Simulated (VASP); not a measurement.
# Eu (Im-3m) in VASP: notebook, part 2 of 3

VASP 6.6.1.

## (3) Single point, PBEsol

This run uses another cell than the first one, of 15.23 Å³/atom.

INCAR

```
PREC     = Accurate       # precision mode
ENCUT    = 600            # plane-wave cutoff, eV
EDIFF    = 1E-6           # SCF threshold, eV
ISMEAR   = 0              # smearing method
SIGMA    = 0.1            # smearing width, eV
LREAL    = F              # projectors in reciprocal space
LASPH    = T              # aspherical terms in the spheres
NELM     = 200            # most SCF steps
ALGO     = Normal         # electronic algorithm
ISIF     = 2              # what is computed and relaxed
LWAVE    = F              # write WAVECAR
LCHARG   = F              # write CHGCAR
GGA      = PS             # functional
NBANDS   = 14             # bands
GGA_COMPAT= F            
LMAXMIX  = 6              # l up to which the mixer works
```

KPOINTS

```
Automatic mesh
0
Gamma
  18 18 18
```

POSCAR

```
Eu
1.0
   -1.5614118947      1.5614118947      1.5614118947
    1.5614118947     -1.5614118947      1.5614118947
    1.5614118947      1.5614118947     -1.5614118947
Eu
1
Direct
    0.0000000000      0.0000000000      0.0000000000
```

Potentials or basis: VASP PAW PBE potentials, release 64 (Eu).

Run with:

```console
$ cat potpaw_PBE.64/Eu/POTCAR > POTCAR
$ mpirun -np 1 vasp_std > vasp.out
```

OUTCAR:

```text
PREC = Accurate
   ENCUT = 600
   EDIFF = 1E-6
   ISMEAR = 0
   LREAL = F
   LASPH = T
   NELM = 200
   ISIF = 2
   GGA = PS

 ion  position               nearest neighbor table
   1  0.000  0.000  0.000-

  LATTYP: Found a body centered cubic cell.
 ALAT       =     3.1228237894

  Lattice vectors:

 A1 = (  -1.5614118947,   1.5614118947,   1.5614118947)
 A2 = (   1.5614118947,  -1.5614118947,   1.5614118947)
 A3 = (   1.5614118947,   1.5614118947,  -1.5614118947)

Analysis of symmetry for initial positions (statically):
=====================================================================
 Subroutine PRICEL returns:
 Original cell was already a primitive cell.

 Routine SETGRP: Setting up the symmetry group for a
 body centered cubic supercell.

 Subroutine GETGRP returns: Found 48 space group operations
 (whereof 48 operations were pure point group operations)
 out of a pool of 48 trial point group operations.

The static configuration has the point symmetry O_h .

Analysis of symmetry for dynamics (positions and initial velocities):
=====================================================================
 Subroutine PRICEL returns:
 Original cell was already a primitive cell.

 Routine SETGRP: Setting up the symmetry group for a
 body centered cubic supercell.

 Subroutine GETGRP returns: Found 48 space group operations
 (whereof 48 operations were pure point group operations)
 out of a pool of 48 trial point group operations.

The dynamic configuration has the point symmetry O_h .

 Subroutine INISYM returns: Found 48 space group operations
 (whereof 48 operations are pure point group operations),
 and found     1 'primitive' translations

----------------------------------------------------------------------------------------

                                     Primitive cell

  volume of cell :      15.2269

[... 108 lines left out ...]
  Fermi-wavevector in a.u.,A,eV,Ry     =   1.698323  3.209365 39.243304  2.884301
  Thomas-Fermi vector in A             =   2.778843
   LORBIT       =      0    0 simple, 1 ext, 2 COOP (PROOUT), +10 PAW based schemes
   GGA     = PS    functional components
   LHFCALC =     F    Hartree Fock is set to
   AEXX    =    0.0000 exact exchange contribution
   IVDW    =     0    specifies the selected vdW correction
   LEPSILON=     F    determine dielectric tensor
   LRPA    =     F    only Hartree local field effects (RPA)
 non-spin polarized calculation
 Gauss-broadening in eV      SIGMA  =   0.10
  energy-cutoff  :      600.00
  volume of cell :       15.23
 maximum number of plane-waves:       531
 NGX is ok and might be reduce to    24

 number of electron      17.0000000 magnetization

 Free energy of the ion-electron system (eV)
  ---------------------------------------------------
  ext. energy  EPLUGINS =         0.00000000
  ---------------------------------------------------
  free energy    TOTEN  =        -5.05484197 eV

  energy without entropy =       -5.02599093  energy(sigma->0) =       -5.04041645

 E-fermi :   7.3602     XC(G=0): -14.3758

 val. band max:        7.3586115687   @ k =   0.2222   0.0556   0.0556
 cond. band min:       7.3648724010   @ k =  -0.3889   0.5000   0.2222
 fundamental gap:      0.0062608323
 Fermi energy:         7.3601688611

 k-point     1 :       0.0000    0.0000    0.0000
  band No.  band energies     occupation
      1     -34.5042      2.00000
      2      -9.2868      2.00000
      3      -9.2868      2.00000
      4      -9.2868      2.00000
      5       5.4047      2.00000
      6       6.4809      2.00000
      7       6.4809      2.00000
      8       6.4809      2.00000
      9       7.7580      0.00000
     10       7.7580      0.00000
     11       7.7580      0.00000
     12       8.1599      0.00000
     13      10.4941      0.00000
     14      10.4941      0.00000
[... 377 lines left out ...]
      1     -32.9234      2.00000
      2     -15.4165      2.00000
      3     -11.6066      2.00000
      4      -9.8613      2.00000
      5       5.0080      2.00000
      6       6.5619      2.00000
      7       6.9125      2.00000
      8       6.9546      2.00000
      9       7.2793      1.74750
     10       7.5880      0.00128
     11       7.6919      0.00000
     12       7.8216      0.00000
     13       8.1429      0.00000
     14      14.6337      0.00000

 [... further k-points ...]
[... 5 lines left out ...]
  --------------------------------------------------------------------------------------
  -------------------------------------------------------------------------------------
  Total        1.3394270      1.3394270      1.3394270      0.0000000      0.0000000      0.0000000
  in kB      140.9344610    140.9344610    140.9344610      0.0000000      0.0000000      0.0000000
  external PRESSURE =     140.9344610 kB  Pullay stress =       0.0000000 kB

 VOLUME and BASIS-vectors are now :
 -----------------------------------------------------------------------------
  energy-cutoff  :      600.00
  volume of cell :       15.23
      direct lattice vectors                 reciprocal lattice vectors
    -1.561411895  1.561411895  1.561411895     0.000000000  0.320222999  0.320222999
     1.561411895 -1.561411895  1.561411895     0.320222999  0.000000000  0.320222999
     1.561411895  1.561411895 -1.561411895     0.320222999  0.320222999  0.000000000

 POSITION                                       TOTAL-FORCE (eV/Angst)
 -----------------------------------------------------------------------------------
      0.00000      0.00000      0.00000         0.000000     -0.000000      0.000000
 -----------------------------------------------------------------------------------
    total drift:                                0.000000      0.000000     -0.000000

  FREE ENERGIE OF THE ION-ELECTRON SYSTEM (eV)
  ---------------------------------------------------
  free  energy   TOTEN  =        -5.0548419729 eV

  energy  without entropy=       -5.0259909323  energy(sigma->0) =       -5.04041645
```

stdout:

```text
POSCAR found type information on POSCAR Eu
 POSCAR found :  1 types and       1 ions
 scaLAPACK will be used
 -----------------------------------------------------------------------------
|                                                                             |
|                                                                             |
|     You enforced a specific xc type in the INCAR file but a different       |
|     I HOPE YOU KNOW WHAT YOU ARE DOING!                                     |
|                                                                             |
 -----------------------------------------------------------------------------

 LDA part: xc-table for (Slater+PW92), standard interpolation
 POSCAR, INCAR and KPOINTS ok, starting setup
 FFT: planning ... GRIDC
 FFT: planning ... GRID_SOFT
 FFT: planning ... GRID
 WAVECAR not read
 entering main loop
```

It took 1.8 min on 1 thread of Intel Xeon 8481C, shared host; peak memory 0.2 GiB.

What came out:

| Quantity | Value |
| --- | --- |
| Free energy | -5.0548 eV |
| Pressure | 14.1 GPa |
| Band gap on the k mesh | zero (an odd number of electrons rules out a gap without spin polarisation) |

Caveat: the cell stands under pressure; the PAW data sets were made with another functional, which shifts forces and pressure a little; spin-orbit coupling is left out, which moves the levels of the heavy elements; semilocal functionals describe open f shells poorly, which spoils levels, moments and volumes. Spin polarisation is off, so any magnetic state and its effect on volume and gap are missing.

## (4) Single point, PBEsol

INCAR

```
PREC = Accurate
ENCUT = 600
EDIFF = 1E-6
ISMEAR = 0
SIGMA = 0.1
LREAL = F
LASPH = T
NELM = 200
ALGO = Normal
ISIF = 2
LWAVE = F
LCHARG = T
GGA = PS
LELF = T
LVHAR = T
NBANDS = 14
GGA_COMPAT = F
LMAXMIX = 6
```

KPOINTS

```
regular mesh
0
Gamma
  18 18 18
```

POSCAR

```
Eu
1.0
   -1.5213960511      1.5213960511      1.5213960511
    1.5213960511     -1.5213960511      1.5213960511
    1.5213960511      1.5213960511     -1.5213960511
Eu
1
Direct
    0.0000000000      0.0000000000      0.0000000000
```

Run with:

```console
$ cat potpaw_PBE.64/Eu/POTCAR > POTCAR
$ mpirun -np 1 vasp_std > vasp.out
```

Wall time 1.8 min (1 thread of Intel Xeon 8481C, shared host); peak memory 0.2 GiB.

Results (log left out):

- Free energy: -4.9114 eV
- Pressure: 27.2 GPa
- Band gap on the k mesh: zero (an odd number of electrons rules out a gap without spin polarisation)

Levels at points of the mesh, in eV from the Fermi level:
```
           k point  band 7  band 8  band 9  band 10  band 11  band 12
(0.00, 0.00, 0.00)   -1.05   -1.05    0.45     0.45     0.45     0.89
(0.50, 0.00, 0.00)   -0.84   -0.54   -0.17     0.21     0.38     0.46
(0.50, 0.50, 0.50)   -0.74   -0.09   -0.09    -0.09     0.60     0.60
```

Caveat: the cell stands under pressure; the PAW data sets were made with another functional, which shifts forces and pressure a little; spin-orbit coupling is left out, which moves the levels of the heavy elements; semilocal functionals describe open f shells poorly, which spoils levels, moments and volumes. Spin polarisation is off, so any magnetic state and its effect on volume and gap are missing.

## (5) Relaxation of cell and atoms, PBEsol, target pressure 18.75 GPa, at which the enthalpy is minimised

This run uses another cell than the first one, of 14.58 Å³/atom.

INCAR

```
PREC = Accurate
ENCUT = 600
EDIFF = 1E-7
ISMEAR = 0
SIGMA = 0.1
LREAL = F
LASPH = T
NELM = 200
ALGO = Normal
ISIF = 3
LWAVE = F
LCHARG = F
GGA = PS
IBRION = 2
NSW = 70
EDIFFG = -0.004
PSTRESS = 187.5
GGA_COMPAT = F
NELMIN = 4
LMAXMIX = 6
```

KPOINTS

```
Automatic mesh
0
Gamma
  18 18 18
```

POSCAR

```
Eu
1.0
   -1.5390996501      1.5390996501      1.5390996501
    1.5390996501     -1.5390996501      1.5390996501
    1.5390996501      1.5390996501     -1.5390996501
Eu
1
Direct
    0.0000000000      0.0000000000      0.0000000000
```

Run with:

```console
$ cat potpaw_PBE.64/Eu/POTCAR > POTCAR
$ mpirun -np 1 vasp_std > vasp.out
```

It took 7.7 min on 1 thread of Intel Xeon 8481C, shared host; peak memory 0.22 GiB.

It converged, with:

- Free energy: -5.0049 eV
- Relaxed volume: 14.74 Å³/atom
- Relaxed cell: a = 2.675 Å, b = 2.675 Å, c = 2.675 Å, α = 109.47°, β = 109.47°, γ = 109.47°
- Space group after relaxing (to 0.1 Å): Im-3m (No. 229)
- Energy change on relaxing (the run minimises the enthalpy): -18.9 meV/atom
- Ionic steps: 22
- Pressure after relaxing: 18.7 GPa
- Band gap on the k mesh: zero (an odd number of electrons rules out a gap without spin polarisation)

The path:
| step | energy change (eV) | largest force (eV/Å) | pressure (GPa) | volume (Å³) |
| --- | --- | --- | --- | --- |
| 1 | 0.0000 | 0.0000 | 20.62 | 14.58 |
| 2 | -0.0418 | 0.0000 | 16.38 | 14.95 |
| 3 | -0.0189 | 0.0000 | 18.67 | 14.74 |
| 4 | -0.0182 | 0.0000 | 18.70 | 14.73 |
| 5 | -0.0172 | 0.0000 | 18.84 | 14.72 |
| 6 | -0.0178 | 0.0000 | 19.30 | 14.73 |
| 7 | -0.0210 | 0.0000 | 18.51 | 14.76 |
| 8 | -0.0201 | 0.0000 | 18.27 | 14.75 |
| 9 | -0.0190 | 0.0000 | 18.48 | 14.74 |
| 10 | -0.0184 | 0.0000 | 18.66 | 14.73 |
| 11 | -0.0182 | 0.0000 | 18.61 | 14.73 |
| 12 | -0.0180 | 0.0000 | 18.65 | 14.73 |
| 13 | -0.0179 | 0.0000 | 18.90 | 14.73 |
| 14 | -0.0180 | 0.0000 | 18.85 | 14.73 |
| 15 | -0.0180 | 0.0000 | 18.85 | 14.73 |
| 16 | -0.0180 | 0.0000 | 18.85 | 14.73 |
| 17 | -0.0180 | 0.0000 | 18.82 | 14.73 |
| 18 | -0.0189 | 0.0000 | 18.81 | 14.74 |
| 19 | -0.0214 | 0.0000 | 18.23 | 14.76 |
| 20 | -0.0191 | 0.0000 | 18.67 | 14.74 |
| 21 | -0.0190 | 0.0000 | 18.66 | 14.74 |
| 22 | -0.0189 | 0.0000 | 18.72 | 14.74 |

Final structure:
```xyz
1
Lattice="-1.5445 1.5445 1.5445 1.5445 -1.5445 1.5445 1.5445 1.5445 -1.5445" Properties=species:S:1:pos:R:3 pbc="T T T"
Eu    0.0000    0.0000    0.0000
```

Levels at points of the mesh, in eV from the Fermi level:
| k point | band 5 | band 6 | band 7 | band 8 | band 9 | band 10 | band 11 | band 12 |
| --- | --- | --- | --- | --- | --- | --- | --- | --- |
| (0.00, 0.00, 0.00) | -1.67 | -0.95 | -0.95 | -0.95 | 0.42 | 0.42 | 0.42 | 0.84 |
| (0.50, 0.00, 0.00) | -3.17 | -0.86 | -0.77 | -0.49 | -0.16 | 0.21 | 0.36 | 0.42 |
| (0.50, 0.50, 0.50) | -4.90 | -4.90 | -0.67 | -0.09 | -0.09 | -0.09 | 0.56 | 0.56 |

Caveat: the cell is relaxed towards a set pressure, so the run minimises the enthalpy, not the energy; the PAW data sets were made with another functional, which shifts forces and pressure a little; spin-orbit coupling is left out, which moves the levels of the heavy elements; semilocal functionals describe open f shells poorly, which spoils levels, moments and volumes. Spin polarisation is off, so any magnetic state and its effect on volume and gap are missing.

[end of part 2 of 3]
